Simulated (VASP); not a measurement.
# Al18W in VASP: further runs

Al18W is run at these levels: PBE+D3(BJ); tasks: single point.

Program: VASP 6.6.1. These are calculated values, not measurements. Logs are shortened: lines on timing, memory, paths and dates and some standing lists are left out, and cuts for length are marked.

## (1) The cell of the first run

The cell holds a slab with vacuum, 19 atoms: a = 5.728 Å, b = 8.591 Å, c = 17.677 Å, α = 90.00°, β = 90.00°, γ = 60.00°.

## (2) Single point, PBE+D3(BJ)

The input, INCAR:

```
PREC = Accurate
ENCUT = 520
EDIFF = 1E-6
ISMEAR = 0
SIGMA = 0.1
LREAL = Auto
LASPH = True
NELM = 100
ALGO = Normal
ISIF = 2
LWAVE = False
LCHARG = False
GGA = PE
IVDW = 12
NBANDS = 49
```

The input, KPOINTS:

```
regular mesh
0
Gamma
  4 3 1
```

The input, POSCAR:

```
Al18W
1.0
    5.7275650000      0.0000000000      0.0000000000
    4.2956740000      7.4403250000      0.0000000000
    0.0000000000      0.0000000000     17.6765370000
Al W
18 1
Direct
    0.1666665958      0.1111111410      0.0565721668
    0.6666666831      0.1111111410      0.0565721668
    0.1666667458      0.4444444295      0.0565721668
    0.6666666585      0.4444444295      0.0565721668
    0.1666666204      0.7777778524      0.0565721668
    0.6666665331      0.7777778524      0.0565721668
   -0.1749449714      0.2194711925      0.1888772671
    0.3253495108      0.2202780120      0.1878008685
   -0.1716696945      0.5510130270      0.1912612182
    0.3316138349      0.5456732065      0.1942354433
   -0.1508337717      0.8836890862      0.1852767881
    0.3365181754      0.8817673959      0.1857832221
   -0.0042703144      0.0133828831      0.3228518120
    0.5353761736     -0.0237107922      0.3057600027
   -0.1127478797      0.3613721175      0.3258400670
    0.4158153271      0.3144362645      0.3411987314
    0.0003556688      0.6650169179      0.3199145285
    0.4652681008      0.6905886504      0.3276189788
    0.2311683913      1.1302293919      0.4113211202
```

Potentials or basis: VASP PAW PBE potentials, release 64 (Al, W_sv).

The run is started by

```console
$ cat potpaw_PBE.64/Al/POTCAR potpaw_PBE.64/W_sv/POTCAR > POTCAR
$ mpirun -np 1 vasp_std > vasp.out
```

OUTCAR:

```text
PREC = Accurate
   ENCUT = 520
   EDIFF = 1E-6
   ISMEAR = 0
   LREAL = Auto
   LASPH = True
   NELM = 100
   ISIF = 2
   GGA = PE
   IVDW = 12
 IVDW          = 12

 ion  position               nearest neighbor table
   1  0.167  0.111  0.057-   8 2.82  12 2.85   2 2.86   4 2.86   6 2.86   5 2.86   3 2.86   2 2.86
                             7 2.89
   2  0.667  0.111  0.057-   7 2.83  11 2.84   1 2.86   4 2.86   3 2.86   5 2.86   6 2.86   1 2.86
                             8 2.87
   3  0.167  0.444  0.057-   8 2.86   4 2.86   2 2.86   1 2.86   5 2.86   4 2.86   6 2.86  10 2.90
                             9 2.91
   4  0.667  0.444  0.057-   3 2.86   2 2.86   1 2.86   6 2.86   5 2.86   3 2.86   9 2.87   7 2.88
                            10 2.95
   5  0.167  0.778  0.057-  11 2.77  12 2.80   6 2.86   2 2.86   1 2.86   3 2.86   4 2.86   6 2.86
                            10 2.98
   6  0.667  0.778  0.057-  12 2.81  11 2.84   5 2.86   1 2.86   2 2.86   4 2.86   5 2.86   3 2.86
                             9 2.92
   7  0.825  0.219  0.189-  15 2.81  10 2.82  11 2.82  13 2.82   2 2.83   9 2.86   8 2.86   8 2.87
                             4 2.88   1 2.89  12 2.92
   8  0.325  0.220  0.188-  14 2.77  10 2.82   1 2.82   9 2.84   3 2.86   7 2.86   7 2.87   2 2.87
                            12 2.88  11 2.95  16 2.95  15 3.27
   9  0.828  0.551  0.191-  15 2.81  12 2.83  17 2.84   8 2.84   7 2.86  10 2.86   4 2.87  10 2.87
[... 15 lines left out ...]
  17  0.000  0.665  0.320-  14 2.68  10 2.76  16 2.78  18 2.78   9 2.84  11 2.88  18 2.96  13 2.98
                            15 2.99
  18  0.465  0.691  0.328-  15 2.65  14 2.71  13 2.73  17 2.78  12 2.88  10 2.94  17 2.96   9 3.01

  19  0.231  0.130  0.411-  14 2.44  15 2.49  13 2.57  16 2.61

  LATTYP: Found a simple monoclinic cell.
 ALAT       =     5.7275650000
 B/A-ratio  =     3.0862219809
 C/A-ratio  =     1.3228756151
 COS(beta)  =    -0.1889822093

  Lattice vectors:

 A1 = (   5.7275650000,   0.0000000000,   0.0000000000)
 A2 = (   0.0000000000,   0.0000000000, -17.6765370000)
 A3 = (  -1.4318910000,   7.4403250000,   0.0000000000)

Analysis of symmetry for initial positions (statically):
=====================================================================
 Subroutine PRICEL returns:
 Original cell was already a primitive cell.

 Routine SETGRP: Setting up the symmetry group for a
 simple monoclinic supercell.

 Subroutine GETGRP returns: Found  1 space group operations
 (whereof  1 operations were pure point group operations)
 out of a pool of  4 trial point group operations.

The static configuration has the point symmetry C_1 .

Analysis of symmetry for dynamics (positions and initial velocities):
=====================================================================
 Subroutine PRICEL returns:
 Original cell was already a primitive cell.

 Routine SETGRP: Setting up the symmetry group for a
 simple monoclinic supercell.

 Subroutine GETGRP returns: Found  1 space group operations
 (whereof  1 operations were pure point group operations)
 out of a pool of  4 trial point group operations.

The dynamic configuration has the point symmetry C_1 .

 Subroutine INISYM returns: Found  1 space group operations
 (whereof  1 operations are pure point group operations),
 and found     1 'primitive' translations

----------------------------------------------------------------------------------------

                                     Primitive cell

  volume of cell :     753.2847

  direct lattice vectors                    reciprocal lattice vectors
     5.727565000  0.000000000  0.000000000     0.174594265 -0.100802054  0.000000000
     4.295674000  7.440325000  0.000000000     0.000000000  0.134402731  0.000000000
     0.000000000  0.000000000 17.676537000     0.000000000  0.000000000  0.056572167

  length of vectors
     5.727565000  8.591347462 17.676537000     0.201604096  0.134402731  0.056572167

  position of ions in fractional coordinates (direct lattice)
     0.166666596  0.111111141  0.056572167
     0.666666683  0.111111141  0.056572167
     0.166666746  0.444444430  0.056572167
     0.666666658  0.444444430  0.056572167
     0.166666620  0.777777852  0.056572167
     0.666666533  0.777777852  0.056572167
[... 11 lines left out ...]
     0.465268101  0.690588650  0.327618979
     0.231168391  0.130229392  0.411321120

  ion indices of the primitive-cell ions
   primitive index   ion index
                 1           1
                 2           2
                 3           3
                 4           4
                 5           5
                 6           6
[... 11 lines left out ...]
                18          18
                19          19

----------------------------------------------------------------------------------------

 KPOINTS: regular mesh

Automatic generation of k-mesh.
 Grid dimensions read from file:
 generate k-points for:    4    3    1

 Generating k-lattice:

  Cartesian coordinates                     Fractional coordinates (reciprocal lattice)
     0.043648566 -0.025200514  0.000000000     0.250000000  0.000000000  0.000000000
     0.000000000  0.044800910  0.000000000     0.000000000  0.333333333  0.000000000
     0.000000000  0.000000000  0.056572167     0.000000000  0.000000000  1.000000000

  Length of vectors
     0.050401024  0.044800910  0.056572167

  Shift w.r.t. Gamma in fractional coordinates (k-lattice)
     0.000000000  0.000000000  0.000000000

 Subroutine IBZKPT returns following result:
 ===========================================

 Found      7 irreducible k-points:

 Following reciprocal coordinates:
            Coordinates               Weight
  0.000000  0.000000  0.000000      1.000000
  0.250000 -0.000000  0.000000      2.000000
  0.500000 -0.000000  0.000000      1.000000
  0.000000  0.333333  0.000000      2.000000
  0.250000  0.333333  0.000000      2.000000
  0.500000  0.333333  0.000000      2.000000
 -0.250000  0.333333  0.000000      2.000000
   k-points           NKPTS =      7   k-points in BZ     NKDIM =      7   number of bands    NBANDS=     49
   number of dos      NEDOS =    301   number of ions     NIONS =     19
   total plane-waves  NPLWV = 430080
   dimension x,y,z NGX =    48 NGY =   64 NGZ =  140
   dimension x,y,z NGXF=    96 NGYF=  128 NGZF=  280
   ions per type =              18   1
   NGX,Y,Z   is equivalent  to a cutoff of  13.93, 12.38, 13.17 a.u.
   NGXF,Y,Z  is equivalent  to a cutoff of  27.86, 24.77, 26.33 a.u.
 SYSTEM =  unknown system
   PREC   = accura    normal or accurate (medium, high low for compatibility)
   ISTART =      0    job   : 0-new  1-cont  2-samecut
   ICHARG =      2    charge: 1-file 2-atom 10-const
   ISPIN  =      1    spin polarized calculation?
   LNONCOLLINEAR =      F non collinear calculations
   LSORBIT =      F    spin-orbit coupling
   LASPH  =      T    aspherical Exc in radial PAW
   ENCUT  =  520.0 eV  38.22 Ry    6.18 a.u.  10.65 15.97 32.87*2*pi/ulx,y,z
   NELM   =    100;   NELMIN=  2; NELMDL= -5     # of ELM steps
   EDIFF  = 0.1E-05   stopping-criterion for ELM
   LREAL  =      T    real-space projection
   EDIFFG = 0.1E-04   stopping-criterion for IOM
   NSW    =      0    number of steps for IOM
   IBRION =     -1    ionic relax: 0-MD 1-quasi-New 2-CG
   NFREE  =      0    steps in history (QN), initial steepest desc. (CG)
   ISIF   =      2    stress and relaxation
   ISYM   =      2    0-nonsym 1-usesym 2-fastsym
   POTIM  = 0.5000    time-step for ionic-motion
   TEBEG  =    0.0;   TEEND  =   0.0 temperature during run
   PSTRESS=    0.0 pullay stress
   NELECT =      68.0000    total number of electrons
   NUPDOWN=      -1.0000    fix difference up-down
   EMIN   =  10.00;   EMAX   =-10.00  energy-range for DOS
   EFERMI =   0.00;   METHOD = LEGACY
   ISMEAR =     0;   SIGMA  =   0.10  broadening in eV -4-tet -1-fermi 0-gaus
   EFERMI_NEDOS =   21; number of points for ismear=-14 and -15
   IALGO  =     38    algorithm
   IMIX   =      4    mixing-type and parameters
     AMIX     =   0.40;   BMIX     =  1.00
     AMIX_MAG =   1.60;   BMIX_MAG =  1.00
  volume/ion in A,a.u.               =      39.65       267.55
  Fermi-wavevector in a.u.,A,eV,Ry     =   0.734387  1.387790  7.337945  0.539324
  Thomas-Fermi vector in A             =   1.827327
   LORBIT       =      0    0 simple, 1 ext, 2 COOP (PROOUT), +10 PAW based schemes
   GGA     = PE    functional components
   LHFCALC =     F    Hartree Fock is set to
   AEXX    =    0.0000 exact exchange contribution
   IVDW    =    12    specifies the selected vdW correction
   LEPSILON=     F    determine dielectric tensor
   LRPA    =     F    only Hartree local field effects (RPA)
 non-spin polarized calculation
 Gauss-broadening in eV      SIGMA  =   0.10
  energy-cutoff  :      520.00
  volume of cell :      753.28
 maximum number of plane-waves:     20302
 NGX is ok and might be reduce to    48

 number of electron      67.9999998 magnetization

 Free energy of the ion-electron system (eV)
  ---------------------------------------------------
  ext. energy  EPLUGINS =         0.00000000
  ---------------------------------------------------
  free energy    TOTEN  =       -71.64615196 eV

  energy without entropy =      -71.58813004  energy(sigma->0) =      -71.61714100

 E-fermi :   1.1688     XC(G=0):  -5.4349

 val. band max:        1.1625338790   @ k =   0.0000   0.3333   0.0000
 cond. band min:       1.1762447552   @ k =   0.2500  -0.0000   0.0000
 fundamental gap:      0.0137108762
 Fermi energy:         1.1687663363

 k-point     1 :       0.0000    0.0000    0.0000
  band No.  band energies     occupation
      1     -72.2128      2.00000
      2     -36.5498      2.00000
      3     -36.4915      2.00000
      4     -36.4161      2.00000
      5      -9.2647      2.00000
      6      -7.6395      2.00000
[... 332 lines left out ...]
     45       3.3091      0.00000
     46       3.4763      0.00000
 [bands above 46 left out]

------------------------ aborting loop because EDIFF is reached ----------------------------------------

 Edisp (eV)   -4.58456

 E8    (eV) :    -2.1482

  FORCE on cell =-STRESS in cart. coord.  units (eV):
  Direction    XX          YY          ZZ          XY          YZ          ZX
  --------------------------------------------------------------------------------------
  -------------------------------------------------------------------------------------
  Total     -10.10962   -10.91688    -0.62442    -3.18319     0.55347     0.12731
  in kB     -21.50237   -23.21935    -1.32810    -6.77039     1.17720     0.27079
  external pressure =      -15.35 kB  Pullay stress =        0.00 kB

 VOLUME and BASIS-vectors are now :
 -----------------------------------------------------------------------------
  energy-cutoff  :      520.00
  volume of cell :      753.28
      direct lattice vectors                 reciprocal lattice vectors
     5.727565000  0.000000000  0.000000000     0.174594265 -0.100802054  0.000000000
     4.295674000  7.440325000  0.000000000     0.000000000  0.134402731  0.000000000
     0.000000000  0.000000000 17.676537000     0.000000000  0.000000000  0.056572167

 POSITION                                       TOTAL-FORCE (eV/Angst)
 -----------------------------------------------------------------------------------
      1.43189      0.82670      1.00000         0.054654     -0.006263     -0.016787
      4.29567      0.82670      1.00000        -0.020315      0.031272     -0.022562
      2.86378      3.30681      1.00000        -0.001723      0.027086      0.080999
      5.72757      3.30681      1.00000        -0.041635      0.022345      0.063455
      4.29567      5.78692      1.00000         0.074514     -0.122931      0.000922
      7.15946      5.78692      1.00000        -0.061811     -0.032022      0.004221
[... 11 lines left out ...]
      5.63140      5.13820      5.79117        -0.022658     -0.042691     -0.086307
      1.88345      0.96895      7.27073         0.023884      0.077516      0.014997
 -----------------------------------------------------------------------------------
    total drift:                               -0.006442      0.004984     -0.007128

  FREE ENERGIE OF THE ION-ELECTRON SYSTEM (eV)
  ---------------------------------------------------
  free  energy   TOTEN  =       -76.2307142374 eV

  energy  without entropy=      -76.1726923158  energy(sigma->0) =      -76.20170328
```

Run time: 24 min. Hardware: 1 thread of Intel Xeon 8259CL, shared host; peak memory 0.86 GiB.

What came out:

| Item | Value |
| --- | --- |
| Free energy | -76.2307 eV |
| Largest force | 0.144 eV/Å |
| Band gap on the k mesh | zero (bands 34 and 35 overlap by 0.23 eV) |
| Dispersion energy per atom | -0.241 eV |

Forces in eV/Å, atoms in the order of the input:
```
Al   0.055 -0.006 -0.017
Al  -0.020  0.031 -0.023
Al  -0.002  0.027  0.081
Al  -0.042  0.022  0.063
Al   0.075 -0.123  0.001
Al  -0.062 -0.032  0.004
Al  -0.008 -0.008  0.005
Al  -0.004 -0.006  0.011
Al  -0.006 -0.002 -0.030
Al  -0.013 -0.002 -0.015
Al  -0.009  0.007  0.011
Al   0.003  0.000  0.009
Al   0.013  0.007  0.029
Al  -0.010  0.001  0.022
Al   0.015  0.016 -0.039
Al   0.026  0.024 -0.021
Al  -0.012  0.009 -0.021
Al  -0.023 -0.043 -0.086
W    0.024  0.078  0.015
```

Caveat: there is no dipole correction, which matters where the two faces differ; spin-orbit coupling is left out, which moves the levels of the heavy elements.

[end of part 1 of 3]

The gap in the log of VASP goes by the Fermi energy; the results here count the filled bands.